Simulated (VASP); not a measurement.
## TiB2: single point with PBE

TiB2, a sheet with vacuum:

```xyz
3
Lattice="3.1372 0.0000 0.0000 -1.5686 2.7169 0.0000 0.0000 0.0000 25.0720" Properties=species:S:1:pos:R:3 pbc="T T T"
Ti    0.0000    0.0000    8.1852
B     0.0000    1.8113    6.9984
B     1.5686    0.9056    6.9984
```

The cell was built from a structure type or drawn by symmetry, and may not be a known phase.

```
Program             : VASP 6.6.1
Task                : single point
Functional          : PBE
Potentials or basis : VASP PAW PBE potentials, release 64 (Ti_sv, B)
Cutoff              : 520 eV
k mesh              : 6 × 6 × 1
Occupations         : gaussian, width 0.1 eV
Spin                : no spin polarisation
```

```json
{
 "Band gap on the k mesh": "0.36 eV"
}
```

Levels at points of the mesh, in eV from the valence-band top:
```csv
k point,band 7,band 8,band 9,band 10,band 11,band 12
"(0.00, 0.00, 0.00)",-2.20,-2.20,-0.34,0.75,0.75,2.16
"(0.50, 0.00, 0.00)",-3.35,-1.77,-0.30,0.56,1.95,2.74
```

Run time: 90 s on 1 thread of Intel Xeon 8259CL, with other jobs on the host, peak memory 0.31 GiB.
